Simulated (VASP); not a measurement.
# TeAs2 in VASP: notebook

Runs on TeAs2. Level: PBEsol. Tasks: single point.

Everything below comes from runs of VASP 6.6.1. Logs are shortened: lines on timing, memory, paths and dates and some standing lists are left out, and cuts for length are marked.

**1. The cell of the first run**

The typed cell holds 6 atoms: a = 5.839 Å, b = 5.945 Å, c = 5.800 Å, α = 105.77°, β = 103.68°, γ = 119.39°.

**2. Single point, PBEsol (atoms moved at random and the cell strained at random)**

File INCAR:

```
SYSTEM = TeAs2
  ALGO = Normal
  EDIFF = 1E-7
  ENCUT = 520
  GGA = PS
  ISIF = 2
  ISMEAR = 0
  LASPH = .TRUE.
  LCHARG = .TRUE.
  LELF = .TRUE.
  LREAL = .FALSE.
  LVHAR = .TRUE.
  LWAVE = .FALSE.
  NBANDS = 25
  NELM = 80
  PREC = Accurate
  SIGMA = 0.1
```

File KPOINTS:

```
k-points
0
G
  6 6 6
  0 0 0
```

File POSCAR:

```
TeAs2
1.0
   -3.5384250182      3.6113235512      2.9204786852
    3.6029591789     -3.6337322061      3.0256330610
    3.4839869243      3.5792941122     -2.9475811904
Te As
2 4
Direct
    0.7534941941      0.2489875637      0.5005901135
   -0.0037434029      0.0087942455      0.0005062483
    0.3766980008      0.6212238959      0.2529450446
    0.3567793491      0.1190369637      0.7438269195
    0.3730038209      0.6273384098      0.7633821795
    0.8700221555      0.6288698902      0.2490186865
```

Potentials or basis: VASP PAW PBE potentials, release 64 (Te, As).

Launch:

```sh
cat potpaw_PBE.64/Te/POTCAR potpaw_PBE.64/As/POTCAR > POTCAR
mpirun -np 1 vasp_std > vasp.out
```

OUTCAR:

```text
SYSTEM = TeAs2
   EDIFF = 1E-7
   ENCUT = 520
   GGA = PS
   ISIF = 2
   ISMEAR = 0
   LASPH = .TRUE.
   LREAL = .FALSE.
   NELM = 80
   PREC = Accurate

 ion  position               nearest neighbor table
   1  0.753  0.249  0.501-   5 2.83   4 2.89   3 2.89   6 2.91
   2  0.996  0.009  0.001-   4 2.78   3 2.82   5 2.85   6 2.89
   3  0.377  0.621  0.253-   2 2.82   5 2.84   6 2.86   1 2.89
   4  0.357  0.119  0.744-   2 2.78   6 2.88   1 2.89
   5  0.373  0.627  0.763-   1 2.83   3 2.84   2 2.85
   6  0.870  0.629  0.249-   3 2.86   4 2.88   2 2.89   1 2.91

  LATTYP: Found a triclinic cell.
 ALAT       =     5.8387759977
 B/A-ratio  =     1.7424125941
 C/A-ratio  =     1.0020997448
 COS(alpha) =     0.0019012321
 COS(beta)  =     0.2647912249
 COS(gamma) =     0.8606974474

  Lattice vectors:

 A1 = (   3.5384250182,  -3.6113235512,  -2.9204786852)
 A2 = (   7.1413841971,  -7.2450557573,   0.1051543758)
 A3 = (  -3.5485210850,  -3.5568854573,  -2.9985305558)

Analysis of symmetry for initial positions (statically):
=====================================================================
 Subroutine PRICEL returns:
 Original cell was already a primitive cell.

 Routine SETGRP: Setting up the symmetry group for a
 triclinic supercell.

 Subroutine GETGRP returns: Found  1 space group operations
 (whereof  1 operations were pure point group operations)
 out of a pool of  2 trial point group operations.

The static configuration has the point symmetry C_1 .

Analysis of symmetry for dynamics (positions and initial velocities):
=====================================================================
 Subroutine PRICEL returns:
 Original cell was already a primitive cell.

 Routine SETGRP: Setting up the symmetry group for a
 triclinic supercell.

 Subroutine GETGRP returns: Found  1 space group operations
 (whereof  1 operations were pure point group operations)
 out of a pool of  2 trial point group operations.

The dynamic configuration has the point symmetry C_1 .

 Subroutine INISYM returns: Found  1 space group operations
 (whereof  1 operations are pure point group operations),
 and found     1 'primitive' translations

----------------------------------------------------------------------------------------

                                     Primitive cell

  volume of cell :     151.4765

  direct lattice vectors                    reciprocal lattice vectors
    -3.538425018  3.611323551  2.920478685    -0.000785005  0.139700069  0.168712125
     3.602959179 -3.633732206  3.025633061     0.139281792  0.001682673  0.166671821
     3.483986924  3.579294112 -2.947581190     0.142192183  0.140142781 -0.001015091

  length of vectors
     5.838775998  5.944727076  5.799805695     0.219044532  0.217213593  0.199648808

  position of ions in fractional coordinates (direct lattice)
     0.753494194  0.248987564  0.500590114
     0.996256597  0.008794245  0.000506248
     0.376698001  0.621223896  0.252945045
     0.356779349  0.119036964  0.743826920
     0.373003821  0.627338410  0.763382179
     0.870022156  0.628869890  0.249018687

  ion indices of the primitive-cell ions
   primitive index   ion index
                 1           1
                 2           2
                 3           3
                 4           4
                 5           5
                 6           6

----------------------------------------------------------------------------------------

 KPOINTS: k-points

Automatic generation of k-mesh.
 Grid dimensions read from file:
 generate k-points for:    6    6    6

 Generating k-lattice:

  Cartesian coordinates                     Fractional coordinates (reciprocal lattice)
    -0.000130834  0.023283345  0.028118688     0.166666667  0.000000000 -0.000000000
     0.023213632  0.000280446  0.027778637     0.000000000  0.166666667  0.000000000
     0.023698697  0.023357130 -0.000169182    -0.000000000  0.000000000  0.166666667

  Length of vectors
     0.036507422  0.036202265  0.033274801

  Shift w.r.t. Gamma in fractional coordinates (k-lattice)
     0.000000000  0.000000000  0.000000000

 Subroutine IBZKPT returns following result:
 ===========================================

 Found    112 irreducible k-points:

 Following reciprocal coordinates:
            Coordinates               Weight
  0.000000  0.000000  0.000000      1.000000
  0.166667  0.000000  0.000000      2.000000
  0.333333  0.000000  0.000000      2.000000
  0.500000  0.000000  0.000000      1.000000
  0.000000  0.166667  0.000000      2.000000
  0.166667  0.166667  0.000000      2.000000
[... 16 lines left out ...]
  0.333333  0.000000  0.166667      2.000000
  0.500000  0.000000  0.166667      2.000000
 [... further k-points ...]
   k-points           NKPTS =    112   k-points in BZ     NKDIM =    112   number of bands    NBANDS=     25
   number of dos      NEDOS =    301   number of ions     NIONS =      6
   total plane-waves  NPLWV = 110592
   dimension x,y,z NGX =    48 NGY =   48 NGZ =   48
   dimension x,y,z NGXF=    96 NGYF=   96 NGZF=   96
   ions per type =               2   4
   NGX,Y,Z   is equivalent  to a cutoff of  13.67, 13.42, 13.76 a.u.
   NGXF,Y,Z  is equivalent  to a cutoff of  27.33, 26.85, 27.52 a.u.
 SYSTEM =  TeAs2
   PREC   = accura    normal or accurate (medium, high low for compatibility)
   ISTART =      0    job   : 0-new  1-cont  2-samecut
   ICHARG =      2    charge: 1-file 2-atom 10-const
   ISPIN  =      1    spin polarized calculation?
   LNONCOLLINEAR =      F non collinear calculations
   LSORBIT =      F    spin-orbit coupling
   LASPH  =      T    aspherical Exc in radial PAW
   ENCUT  =  520.0 eV  38.22 Ry    6.18 a.u.  10.86 11.05 10.78*2*pi/ulx,y,z
   NELM   =     80;   NELMIN=  2; NELMDL= -5     # of ELM steps
   EDIFF  = 0.1E-06   stopping-criterion for ELM
   LREAL  =      F    real-space projection
   EDIFFG = 0.1E-05   stopping-criterion for IOM
   NSW    =      0    number of steps for IOM
   IBRION =     -1    ionic relax: 0-MD 1-quasi-New 2-CG
   NFREE  =      0    steps in history (QN), initial steepest desc. (CG)
   ISIF   =      2    stress and relaxation
   ISYM   =      2    0-nonsym 1-usesym 2-fastsym
   POTIM  = 0.5000    time-step for ionic-motion
   TEBEG  =    0.0;   TEEND  =   0.0 temperature during run
   PSTRESS=    0.0 pullay stress
   NELECT =      32.0000    total number of electrons
   NUPDOWN=      -1.0000    fix difference up-down
   EMIN   =  10.00;   EMAX   =-10.00  energy-range for DOS
   EFERMI =   0.00;   METHOD = LEGACY
   ISMEAR =     0;   SIGMA  =   0.10  broadening in eV -4-tet -1-fermi 0-gaus
   EFERMI_NEDOS =   21; number of points for ismear=-14 and -15
   IALGO  =     38    algorithm
   IMIX   =      4    mixing-type and parameters
     AMIX     =   0.40;   BMIX     =  1.00
     AMIX_MAG =   1.60;   BMIX_MAG =  1.00
  volume/ion in A,a.u.               =      25.25       170.37
  Fermi-wavevector in a.u.,A,eV,Ry     =   0.975011  1.842504 12.934342  0.950647
  Thomas-Fermi vector in A             =   2.105517
   LORBIT       =      0    0 simple, 1 ext, 2 COOP (PROOUT), +10 PAW based schemes
   GGA     = PS    functional components
   LHFCALC =     F    Hartree Fock is set to
   AEXX    =    0.0000 exact exchange contribution
   IVDW    =     0    specifies the selected vdW correction
   LEPSILON=     F    determine dielectric tensor
   LRPA    =     F    only Hartree local field effects (RPA)
 non-spin polarized calculation
 Gauss-broadening in eV      SIGMA  =   0.10
  energy-cutoff  :      520.00
  volume of cell :      151.48
 maximum number of plane-waves:      4100
 NGX is ok and might be reduce to    48
   NGX = 21   NGY = 23   NGZ = 21

 number of electron      32.0000000 magnetization

 Free energy of the ion-electron system (eV)
  ---------------------------------------------------
  ext. energy  EPLUGINS =         0.00000000
  ---------------------------------------------------
  free energy    TOTEN  =       -26.24326885 eV

  energy without entropy =      -26.22719890  energy(sigma->0) =      -26.23523388

 E-fermi :   5.2886     XC(G=0):  -9.9045

 val. band max:        5.2841753703   @ k =   0.0000   0.5000   0.3333
 cond. band min:       5.2946569279   @ k =  -0.1667   0.1667  -0.0000
 fundamental gap:      0.0104815576
 Fermi energy:         5.2886476972

 k-point     1 :       0.0000    0.0000    0.0000
  band No.  band energies     occupation
      1      -8.5403      2.00000
      2      -5.4924      2.00000
      3      -4.8789      2.00000
      4      -4.7377      2.00000
      5      -4.0848      2.00000
      6      -3.5133      2.00000
[... 17 lines left out ...]
     24      10.2315      0.00000
     25      10.5930      0.00000

 k-point     2 :       0.1667    0.0000    0.0000
  band No.  band energies     occupation
      1      -8.3662      2.00000
      2      -5.7530      2.00000
      3      -4.9885      2.00000
      4      -4.7764      2.00000
      5      -4.4090      2.00000
      6      -3.4284      2.00000
[... 17 lines left out ...]
     24       9.8531      0.00000
     25      10.4673      0.00000

 k-point     3 :       0.3333    0.0000    0.0000
  band No.  band energies     occupation
      1      -7.8540      2.00000
      2      -6.1126      2.00000
      3      -5.8350      2.00000
      4      -4.9508      2.00000
      5      -4.6711      2.00000
      6      -2.8713      2.00000
[... 17 lines left out ...]
     24       9.8585      0.00000
     25      10.7579      0.00000

 k-point     4 :       0.5000    0.0000    0.0000
  band No.  band energies     occupation
      1      -7.1594      2.00000
      2      -6.8825      2.00000
      3      -6.0874      2.00000
      4      -5.0177      2.00000
      5      -4.7853      2.00000
      6      -2.4947      2.00000
[... 17 lines left out ...]
     24       9.8922      0.00000
     25      10.4664      0.00000

 k-point     5 :       0.0000    0.1667    0.0000
  band No.  band energies     occupation
      1      -8.3695      2.00000
      2      -5.7337      2.00000
      3      -5.0478      2.00000
      4      -4.8334      2.00000
      5      -4.3254      2.00000
      6      -3.3735      2.00000
[... 17 lines left out ...]
     24       9.8643      0.00000
     25      10.5748      0.00000

 k-point     6 :       0.1667    0.1667    0.0000
  band No.  band energies     occupation
      1      -7.9819      2.00000
      2      -6.0354      2.00000
      3      -5.5573      2.00000
      4      -5.1882      2.00000
      5      -4.4504      2.00000
      6      -3.0055      2.00000
[... 17 lines left out ...]
     24       9.8426      0.00000
     25      10.4088      0.00000
[... 393 lines left out ...]
 k-point    21 :       0.0000    0.0000    0.1667
  band No.  band energies     occupation
      1      -8.4069      2.00000
      2      -5.8491      2.00000
      3      -4.8570      2.00000
      4      -4.6668      2.00000
      5      -4.1563      2.00000
      6      -3.6544      2.00000
[... 17 lines left out ...]
     24      10.0531      0.00000
     25      10.9466      0.00000

 k-point    22 :       0.1667    0.0000    0.1667
  band No.  band energies     occupation
      1      -8.1091      2.00000
      2      -6.1514      2.00000
      3      -5.2163      2.00000
      4      -4.9776      2.00000
      5      -4.2314      2.00000
      6      -3.4472      2.00000
[... 17 lines left out ...]
     24      10.1989      0.00000
     25      10.7372      0.00000

 k-point    23 :       0.3333    0.0000    0.1667
  band No.  band energies     occupation
      1      -7.4963      2.00000
      2      -6.2982      2.00000
      3      -6.2185      2.00000
      4      -5.3831      2.00000
      5      -4.2533      2.00000
      6      -2.8516      2.00000
[... 17 lines left out ...]
     24       9.5360      0.00000
     25      10.8249      0.00000

 k-point    24 :       0.5000    0.0000    0.1667
  band No.  band energies     occupation
      1      -7.2697      2.00000
      2      -6.6162      2.00000
      3      -6.1221      2.00000
      4      -5.5135      2.00000
      5      -4.3241      2.00000
      6      -2.6622      2.00000
[... 17 lines left out ...]
     24       9.5248      0.00000
     25      10.5992      0.00000

 [... further k-points ...]
[... 5 lines left out ...]
  --------------------------------------------------------------------------------------
  -------------------------------------------------------------------------------------
  Total       -3.4371200     -4.3134531     -5.7210090      0.3235491      0.6089442     -0.6780789
  in kB      -36.3546485    -45.6236824    -60.5114958      3.4222001      6.4408433     -7.1720855
  external PRESSURE =     -47.4966089 kB  Pullay stress =       0.0000000 kB

 VOLUME and BASIS-vectors are now :
 -----------------------------------------------------------------------------
  energy-cutoff  :      520.00
  volume of cell :      151.48
      direct lattice vectors                 reciprocal lattice vectors
    -3.538425018  3.611323551  2.920478685    -0.000785005  0.139700069  0.168712125
     3.602959179 -3.633732206  3.025633061     0.139281792  0.001682673  0.166671821
     3.483986924  3.579294112 -2.947581190     0.142192183  0.140142781 -0.001015091

 POSITION                                       TOTAL-FORCE (eV/Angst)
 -----------------------------------------------------------------------------------
     -0.02504      3.60812      1.47838         0.031544     -0.150460      0.123754
     -3.49173      3.56766      2.93466         0.087197      0.118320     -0.109398
      1.78658      0.00838      2.23416        -0.107320     -0.036150      0.322519
      1.75793      3.51827     -0.79036        -0.240941     -0.112836      0.004709
      3.60004      1.79983      0.73731         0.002013     -0.012896     -0.271025
      0.05486      1.74810      3.70961         0.227507      0.194022     -0.070558
 -----------------------------------------------------------------------------------
    total drift:                                0.000070      0.000048      0.000081

  FREE ENERGIE OF THE ION-ELECTRON SYSTEM (eV)
  ---------------------------------------------------
  free  energy   TOTEN  =       -26.2432688495 eV

  energy  without entropy=      -26.2271989020  energy(sigma->0) =      -26.23523388
```

Run time: 4.1 min. Hardware: 1 thread of Intel Xeon 6975P-C (Granite Rapids), shared host; peak memory 0.55 GiB.

Results:

```
Free energy            : -26.2433 eV
Pressure               : -4.7 GPa
Largest force          : 0.342 eV/Å
Band gap on the k mesh : zero (band 16 reaches 5.61 eV, above the bottom of band 17 at 5.02 eV)
```

Forces on the atoms (eV/Å):
```
Te   0.032 -0.150  0.124
Te   0.087  0.118 -0.109
As  -0.107 -0.036  0.323
As  -0.241 -0.113  0.005
As   0.002 -0.013 -0.271
As   0.228  0.194 -0.071
```

Caveat: the cell differs from its parent crystal (atoms moved at random and the cell strained at random); the PAW data sets were made with another functional, which shifts forces and pressure a little; spin-orbit coupling is left out, which moves the levels of the heavy elements.

(Part 1 of 2 ends here.)
